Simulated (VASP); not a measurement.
# PbS in VASP: notebook

The runs below take PbS through single point, with PBEsol.

All numbers are computed with VASP 6.6.1; they aren't measurements. Logs are shortened: lines on timing, memory, paths and dates and some standing lists are left out, and cuts for length are marked.

## Step 1: The cell of the first run

The structure is tetragonal, space group I4/mmm (No. 139). The conventional cell has a = 4.172 Å, b = 4.172 Å, c = 5.918 Å, α = 90.00°, β = 90.00°, γ = 90.00°. Within 3.9 Å of S (site symmetry 4/mmm) lie 6 Pb at 2.95 to 2.96 Å. Pb (site symmetry 4/mmm) has 6 S at 2.95 to 2.96 Å within 3.9 Å.

## Step 2: Single point, PBEsol

Input file INCAR:

```
PREC = Accurate
ENCUT = 400
EDIFF = 1E-6
ISMEAR = -1
SIGMA = 0.05
LREAL = False
LASPH = True
NELM = 120
ALGO = Normal
ISIF = 2
LWAVE = False
LCHARG = True
GGA = PS
LELF = True
LVHAR = True
NBANDS = 28
GGA_COMPAT = False
```

Input file KPOINTS:

```
regular mesh
0
Gamma
  6 6 4
```

Input file POSCAR:

```
PbS
1.0
    2.9500000000      2.9500000000      0.0000000000
   -2.9500000000      2.9500000000      0.0000000000
    0.0000000000      0.0000000000      5.9180139022
S Pb
2 2
Direct
    0.5000000000      0.5000000000      0.0000000000
    0.0000000000      0.0000000000      0.5000000000
    0.0000000000      0.0000000000      0.0000000000
    0.5000000000      0.5000000000      0.5000000000
```

Potentials or basis: VASP PAW PBE potentials, release 64 (S, Pb_d).

The run is started by

```bash
> cat potpaw_PBE.64/S/POTCAR potpaw_PBE.64/Pb_d/POTCAR > POTCAR
> mpirun -np 1 vasp_std > vasp.out
```

OUTCAR:

```text
PREC = Accurate
   ENCUT = 400
   EDIFF = 1E-6
   ISMEAR = -1
   LREAL = False
   LASPH = True
   NELM = 120
   ISIF = 2
   GGA = PS

 ion  position               nearest neighbor table
   1  0.500  0.500  0.000-   3 2.95   3 2.95   3 2.95   3 2.95   4 2.96   4 2.96
   2  0.000  0.000  0.500-   4 2.95   4 2.95   4 2.95   4 2.95   3 2.96   3 2.96
   3  0.000  0.000  0.000-   1 2.95   1 2.95   1 2.95   1 2.95   2 2.96   2 2.96
   4  0.500  0.500  0.500-   2 2.95   2 2.95   2 2.95   2 2.95   1 2.96   1 2.96

  LATTYP: Found a simple tetragonal cell.
 ALAT       =     4.1719300090
 C/A-ratio  =     1.4185314445

  Lattice vectors:

 A1 = (   2.9500000000,   2.9500000000,   0.0000000000)
 A2 = (  -2.9500000000,   2.9500000000,   0.0000000000)
 A3 = (   0.0000000000,   0.0000000000,   5.9180139022)

Analysis of symmetry for initial positions (statically):
=====================================================================
 Subroutine PRICEL returns following result:

  LATTYP: Found a body centered tetragonal cell.
 ALAT       =     4.1719300090
 C/A-ratio  =     1.4185314445

  Lattice vectors:

 A1 = (   2.9500000000,   0.0000000000,  -2.9590069511)
 A2 = (  -2.9500000000,   0.0000000000,  -2.9590069511)
 A3 = (   0.0000000000,   2.9500000000,   2.9590069511)

   2 primitive cells build up your supercell.

 Routine SETGRP: Setting up the symmetry group for a
 simple tetragonal supercell.

 Subroutine GETGRP returns: Found 16 space group operations
 (whereof 16 operations were pure point group operations)
 out of a pool of 16 trial point group operations.

The static configuration has the point symmetry D_4h.

Analysis of symmetry for dynamics (positions and initial velocities):
=====================================================================
 Subroutine PRICEL returns following result:

  LATTYP: Found a body centered tetragonal cell.
 ALAT       =     4.1719300090
 C/A-ratio  =     1.4185314445

  Lattice vectors:

 A1 = (   2.9500000000,   0.0000000000,  -2.9590069511)
 A2 = (  -2.9500000000,   0.0000000000,  -2.9590069511)
 A3 = (   0.0000000000,   2.9500000000,   2.9590069511)

   2 primitive cells build up your supercell.

 Routine SETGRP: Setting up the symmetry group for a
[... 99 lines left out ...]
   ICHARG =      2    charge: 1-file 2-atom 10-const
   ISPIN  =      1    spin polarized calculation?
   LNONCOLLINEAR =      F non collinear calculations
   LSORBIT =      F    spin-orbit coupling
   LASPH  =      T    aspherical Exc in radial PAW
   ENCUT  =  400.0 eV  29.40 Ry    5.42 a.u.   6.80  6.80  9.65*2*pi/ulx,y,z
   NELM   =    120;   NELMIN=  2; NELMDL= -5     # of ELM steps
   EDIFF  = 0.1E-05   stopping-criterion for ELM
   LREAL  =      F    real-space projection
   EDIFFG = 0.1E-04   stopping-criterion for IOM
   NSW    =      0    number of steps for IOM
   IBRION =     -1    ionic relax: 0-MD 1-quasi-New 2-CG
   NFREE  =      0    steps in history (QN), initial steepest desc. (CG)
   ISIF   =      2    stress and relaxation
   ISYM   =      2    0-nonsym 1-usesym 2-fastsym
   POTIM  = 0.5000    time-step for ionic-motion
   TEBEG  =    0.0;   TEEND  =   0.0 temperature during run
   PSTRESS=    0.0 pullay stress
   NELECT =      40.0000    total number of electrons
   NUPDOWN=      -1.0000    fix difference up-down
   EMIN   =  10.00;   EMAX   =-10.00  energy-range for DOS
   EFERMI =   0.00;   METHOD = LEGACY
   ISMEAR =    -1;   SIGMA  =   0.05  broadening in eV -4-tet -1-fermi 0-gaus
   EFERMI_NEDOS =   21; number of points for ismear=-14 and -15
   IALGO  =     38    algorithm
   IMIX   =      4    mixing-type and parameters
     AMIX     =   0.40;   BMIX     =  1.00
     AMIX_MAG =   1.60;   BMIX_MAG =  1.00
  volume/ion in A,a.u.               =      25.75       173.77
  Fermi-wavevector in a.u.,A,eV,Ry     =   1.194386  2.257063 19.409510  1.426559
  Thomas-Fermi vector in A             =   2.330378
   LORBIT       =      0    0 simple, 1 ext, 2 COOP (PROOUT), +10 PAW based schemes
   GGA     = PS    functional components
   LHFCALC =     F    Hartree Fock is set to
   AEXX    =    0.0000 exact exchange contribution
   IVDW    =     0    specifies the selected vdW correction
   LEPSILON=     F    determine dielectric tensor
   LRPA    =     F    only Hartree local field effects (RPA)
 non-spin polarized calculation
  energy-cutoff  :      400.00
  volume of cell :      103.00
 maximum number of plane-waves:      1900
 NGX is ok and might be reduce to    28

 number of electron      39.9999986 magnetization

 Free energy of the ion-electron system (eV)
  ---------------------------------------------------
  ext. energy  EPLUGINS =         0.00000000
  ---------------------------------------------------
  free energy    TOTEN  =       -18.90233888 eV

  energy without entropy =      -18.90037420  energy(sigma->0) =      -18.90135654

 E-fermi :   5.9769     XC(G=0):  -9.9482

 val. band max:        5.8741083202   @ k =   0.5000   0.0000   0.5000
 cond. band min:       6.0797286018   @ k =   0.5000   0.0000   0.5000
 fundamental gap:      0.2056202816
 Fermi energy:         5.9769188099

 k-point     1 :       0.0000    0.0000    0.0000
  band No.  band energies     occupation
      1     -11.0627      2.00000
      2     -10.9300      2.00000
      3     -10.9048      2.00000
      4     -10.9048      2.00000
      5     -10.9023      2.00000
      6     -10.8934      2.00000
[... 733 lines left out ...]
     27      14.3658      0.00000
     28      14.3658      0.00000

 [... further k-points ...]

------------------------ aborting loop because EDIFF is reached ----------------------------------------

  FORCE on cell =-STRESS in cart. coord.  units (eV):
  Direction    XX          YY          ZZ          XY          YZ          ZX
  --------------------------------------------------------------------------------------
  -------------------------------------------------------------------------------------
  Total       -0.0876265     -0.0876265     -0.0480588      0.0000000      0.0000000      0.0000000
  in kB       -1.3630012     -1.3630012     -0.7475383      0.0000000      0.0000000      0.0000000
  external PRESSURE =      -1.1578469 kB  Pullay stress =       0.0000000 kB

 VOLUME and BASIS-vectors are now :
 -----------------------------------------------------------------------------
  energy-cutoff  :      400.00
  volume of cell :      103.00
      direct lattice vectors                 reciprocal lattice vectors
     2.950000000  2.950000000  0.000000000     0.169491525  0.169491525  0.000000000
    -2.950000000  2.950000000  0.000000000    -0.169491525  0.169491525  0.000000000
     0.000000000  0.000000000  5.918013902     0.000000000  0.000000000  0.168975608

 POSITION                                       TOTAL-FORCE (eV/Angst)
 -----------------------------------------------------------------------------------
      0.00000      2.95000      0.00000         0.000000     -0.000000     -0.000000
      0.00000      0.00000      2.95901         0.000000     -0.000000     -0.000000
      0.00000      0.00000      0.00000        -0.000000      0.000000     -0.000000
      0.00000      2.95000      2.95901         0.000000      0.000000      0.000000
 -----------------------------------------------------------------------------------
    total drift:                               -0.000000      0.000000      0.000000

  FREE ENERGIE OF THE ION-ELECTRON SYSTEM (eV)
  ---------------------------------------------------
  free  energy   TOTEN  =       -18.9023388807 eV

  energy  without entropy=      -18.9003742020  energy(sigma->0) =      -18.90135654
```

Wall time 55 s (1 thread of Intel Xeon (Emerald Rapids), shared host); peak memory 0.2 GiB.

What came out:

```
Free energy            : -18.9023 eV
Pressure               : -0.1 GPa
Band gap on the k mesh : 0.21 eV
```

Caveat: the PAW data sets were made with another functional, which shifts forces and pressure a little; spin-orbit coupling is left out, which moves the levels of the heavy elements. A k mesh can miss the band edges.

## Step 3: Single point, PBEsol

This run uses another cell than the first one, of 25.67 Å³/atom.

Input file INCAR:

```
SYSTEM = PbS
ALGO     = Normal         ! electronic algorithm
EDIFF    = 1E-6           ! SCF threshold, eV
ENCUT    = 400            ! plane-wave cutoff, eV
GGA      = PS             ! functional
GGA_COMPAT= .False.      
ISIF     = 2              ! what is computed and relaxed
ISMEAR   = -1             ! smearing method
LASPH    = .True.         ! aspherical terms in the spheres
LCHARG   = .False.        ! write CHGCAR
LREAL    = .False.        ! projectors in reciprocal space
LWAVE    = .False.        ! write WAVECAR
NBANDS   = 28             ! bands
NELM     = 120            ! most SCF steps
PREC     = Accurate       ! precision mode
SIGMA    = 0.05           ! smearing width, eV
```

Input file KPOINTS:

```
k-points
0
Gamma
  6 6 4
  0 0 0
```

Changes to POSCAR since step 2:

```diff
@@ -4,3 +4,3 @@
    -2.9500000000      2.9500000000      0.0000000000
-    0.0000000000      0.0000000000      5.9180139022
+    0.0000000000      0.0000000000      5.9000000000
 S Pb
```

Potentials or basis: VASP PAW PBE potentials, release 64 (S, Pb_d).

The run is started by

```bash
> cat potpaw_PBE.64/S/POTCAR potpaw_PBE.64/Pb_d/POTCAR > POTCAR
> mpirun -np 1 vasp_std > vasp.out
```

OUTCAR:

```text
SYSTEM = PbS
   EDIFF = 1E-6
   ENCUT = 400
   GGA = PS
   ISIF = 2
   ISMEAR = -1
   LASPH = .True.
   LREAL = .False.
   NELM = 120
   PREC = Accurate

 ion  position               nearest neighbor table
   1  0.500  0.500  0.000-   3 2.95   4 2.95   4 2.95   3 2.95   3 2.95   3 2.95
   2  0.000  0.000  0.500-   3 2.95   4 2.95   3 2.95   4 2.95   4 2.95   4 2.95
   3  0.000  0.000  0.000-   1 2.95   2 2.95   2 2.95   1 2.95   1 2.95   1 2.95
   4  0.500  0.500  0.500-   1 2.95   2 2.95   1 2.95   2 2.95   2 2.95   2 2.95

  LATTYP: Found a simple tetragonal cell.
 ALAT       =     4.1719300090
 C/A-ratio  =     1.4142135624

[... 957 lines left out ...]
  --------------------------------------------------------------------------------------
  -------------------------------------------------------------------------------------
  Total       -0.0613734     -0.0613734      0.2475411      0.0000000      0.0000000      0.0000000
  in kB       -0.9575578     -0.9575578      3.8621734      0.0000000      0.0000000      0.0000000
  external PRESSURE =       0.6490193 kB  Pullay stress =       0.0000000 kB

 VOLUME and BASIS-vectors are now :
 -----------------------------------------------------------------------------
  energy-cutoff  :      400.00
  volume of cell :      102.69
      direct lattice vectors                 reciprocal lattice vectors
     2.950000000  2.950000000  0.000000000     0.169491525  0.169491525  0.000000000
    -2.950000000  2.950000000  0.000000000    -0.169491525  0.169491525  0.000000000
     0.000000000  0.000000000  5.900000000     0.000000000  0.000000000  0.169491525

 POSITION                                       TOTAL-FORCE (eV/Angst)
 -----------------------------------------------------------------------------------
      0.00000      2.95000      0.00000         0.000000      0.000000      0.000000
      0.00000      0.00000      2.95000         0.000000      0.000000      0.000000
      0.00000      0.00000      0.00000        -0.000000     -0.000000      0.000000
      0.00000      2.95000      2.95000         0.000000     -0.000000     -0.000000
 -----------------------------------------------------------------------------------
    total drift:                               -0.000000      0.000000      0.000000

  FREE ENERGIE OF THE ION-ELECTRON SYSTEM (eV)
  ---------------------------------------------------
  free  energy   TOTEN  =       -18.9019005123 eV

  energy  without entropy=      -18.8998014026  energy(sigma->0) =      -18.90085096
```

OSZICAR:

```text
N       E                     dE             d eps       ncg     rms          rms(c)
DAV:   1     0.379334218987E+03    0.37933E+03   -0.16329E+04  1680   0.126E+03
DAV:   2     0.211097108266E+02   -0.35822E+03   -0.34761E+03  1732   0.366E+02
DAV:   3    -0.180136225131E+02   -0.39123E+02   -0.38290E+02  2184   0.142E+02
DAV:   4    -0.196162139821E+02   -0.16026E+01   -0.15976E+01  1996   0.307E+01
DAV:   5    -0.196886362538E+02   -0.72422E-01   -0.72416E-01  2432   0.641E+00    0.627E+00
DAV:   6    -0.189010654122E+02    0.78757E+00   -0.18815E+00  2340   0.926E+00    0.403E+00
DAV:   7    -0.189033413495E+02   -0.22759E-02   -0.33173E-01  1924   0.233E+00    0.236E+00
DAV:   8    -0.189052092617E+02   -0.18679E-02   -0.50797E-02  2180   0.185E+00    0.680E-01
DAV:   9    -0.189016595650E+02    0.35497E-02   -0.14022E-02  2304   0.915E-01    0.864E-02
DAV:  10    -0.189018943163E+02   -0.23475E-03   -0.10366E-03  1784   0.158E-01    0.511E-02
DAV:  11    -0.189019028434E+02   -0.85271E-05   -0.42854E-05  2580   0.523E-02    0.176E-02
DAV:  12    -0.189019010383E+02    0.18051E-05   -0.29162E-06  1280   0.186E-02    0.778E-03
DAV:  13    -0.189019005123E+02    0.52600E-06   -0.20415E-06  1192   0.811E-03
   1 F= -.18901901E+02 E0= -.18900851E+02  d E =-.209911E-02
```

stdout:

```text
POSCAR found type information on POSCAR S Pb
 POSCAR found :  2 types and       4 ions
 scaLAPACK will be used
 -----------------------------------------------------------------------------
|                                                                             |
|                                                                             |
|     You enforced a specific xc type in the INCAR file but a different       |
|     I HOPE YOU KNOW WHAT YOU ARE DOING!                                     |
|                                                                             |
 -----------------------------------------------------------------------------

 LDA part: xc-table for (Slater+PW92), standard interpolation
 POSCAR, INCAR and KPOINTS ok, starting setup
 FFT: planning ... GRIDC
 FFT: planning ... GRID_SOFT
 FFT: planning ... GRID
 WAVECAR not read
 entering main loop
```

Run time: 47 s. Hardware: 1 thread of Intel Xeon (Emerald Rapids), shared host; peak memory 0.19 GiB.

What came out:

```yaml
Free_energy: -18.9019 eV
Pressure: 0.1 GPa
Band_gap_on_the_k_mesh: 0.19 eV
```

Caveat: the PAW data sets were made with another functional, which shifts forces and pressure a little; spin-orbit coupling is left out, which moves the levels of the heavy elements. A k mesh can miss the band edges.

## Step 4: Single point, PBEsol

This run uses another cell than the first one, of 25.67 Å³/atom.

Input file INCAR:

```
ALGO = Normal
EDIFF = 1E-6
ENCUT = 400
GGA = PS
GGA_COMPAT = False
ISIF = 2
ISMEAR = -1
LASPH = True
LCHARG = True
LELF = True
LREAL = False
LVHAR = True
LWAVE = False
NBANDS = 28
NELM = 120
PREC = Accurate
SIGMA = 0.05
```

Input file KPOINTS:

```
k-points
0
Gamma
  6 6 4
```

POSCAR is that of step 3.

The run is started by

```bash
> cat potpaw_PBE.64/S/POTCAR potpaw_PBE.64/Pb_d/POTCAR > POTCAR
> mpirun -np 1 vasp_std > vasp.out
```

It took 40 s on 1 thread of Intel Xeon (Emerald Rapids), shared host; peak memory 0.2 GiB.

It converged, with:

* Free energy: -18.9019 eV
* Pressure: 0.1 GPa
* Band gap on the k mesh: 0.19 eV

Levels at points of the mesh, in eV from the valence-band top:
| k point | band 16 | band 17 | band 18 | band 19 | band 20 | band 21 | band 22 | band 23 | band 24 | band 25 |
| --- | --- | --- | --- | --- | --- | --- | --- | --- | --- | --- |
| (0.00, 0.00, 0.00) | -3.59 | -3.59 | -2.27 | -2.27 | -2.27 | 3.63 | 5.19 | 5.19 | 5.19 | 5.56 |
| (0.50, 0.00, 0.00) | -3.87 | -1.99 | -1.99 | -0.86 | -0.86 | 1.33 | 1.33 | 2.34 | 2.34 | 4.16 |
| (0.50, 0.50, 0.00) | -5.41 | -3.59 | -3.59 | -3.59 | -3.59 | 3.63 | 3.63 | 5.56 | 5.56 | 5.68 |
| (0.00, 0.00, 0.50) | -2.96 | -2.96 | -2.96 | -1.81 | -1.81 | 2.36 | 2.36 | 4.53 | 4.53 | 4.88 |
| (0.50, 0.00, 0.50) | -1.86 | -1.86 | -1.86 | 0.00 | 0.00 | 0.19 | 0.19 | 1.84 | 1.84 | 1.84 |
| (0.50, 0.50, 0.50) | -4.62 | -4.62 | -4.62 | -1.07 | -1.07 | 2.09 | 2.09 | 4.58 | 4.58 | 4.58 |

Caveat: the PAW data sets were made with another functional, which shifts forces and pressure a little; spin-orbit coupling is left out, which moves the levels of the heavy elements. A k mesh can miss the band edges.
